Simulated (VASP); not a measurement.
Set up this calculation in VASP 6.6.1, as the native input.

```yaml
Task: single point
Functional: PBE
Potentials_or_basis: VASP PAW PBE potentials, release 64 (Ni_sv_GW, N)
Cutoff: 700 eV
k_mesh: 6 × 6 × 4
Occupations: gaussian, width 0.1 eV
Spin: no spin polarisation
Dipole_correction: no
Further_INCAR_settings: ALGO = Normal; EDIFF = 1e-06; NBANDS = 37
```

The structure of NiN2 lies in POSCAR:

```
NiN2
1.0
    3.3929869501      0.0000000000      0.0000000000
    0.0000000000      3.3929869501      0.0000000000
    0.0000000000      0.0000000000      4.3934224639
Ni N
2 4
Direct
    0.0000000000      0.0000000000      0.0000000000
    0.5000000000      0.5000000000      0.5000000000
    0.0000000000      0.5000000000      0.2500148503
    0.0000000000      0.5000000000      0.7500148503
    0.5000000000      0.0000000000      0.2499851497
    0.5000000000      0.0000000000      0.7499851497
```

One way to write it, as run:

INCAR

```
SYSTEM = NiN2
PREC = Accurate ; ENCUT = 700
EDIFF = 1E-6 ; ISMEAR = 0
SIGMA = 0.1 ; LREAL = .FALSE.
LASPH = .TRUE. ; NELM = 120
ALGO = Normal ; ISIF = 2
LWAVE = .FALSE. ; LCHARG = .TRUE.
GGA = PE ; LELF = .TRUE.
LVHAR = .TRUE. ; NBANDS = 37
GGA_COMPAT = .FALSE.
```

KPOINTS

```
regular mesh
0
G
  6 6 4
  0 0 0
```

Potentials or basis: VASP PAW PBE potentials, release 64 (Ni_sv_GW, N).

Run with:

```bash
$ cat potpaw_PBE.64/Ni_sv_GW/POTCAR potpaw_PBE.64/N/POTCAR > POTCAR
$ mpirun -np 1 vasp_std > vasp.out
```

Results of the run:

The pressure is -1.3 GPa. The band gap on the k mesh is zero (bands 28 and 29 overlap by 1.41 eV).

Caveat: the run has no spin polarisation.

Run time: 95 s on 1 thread of Intel(R) Xeon(R) Platinum 8488C (Sapphire Rapids) (shared host), peak memory 0.23 GiB.
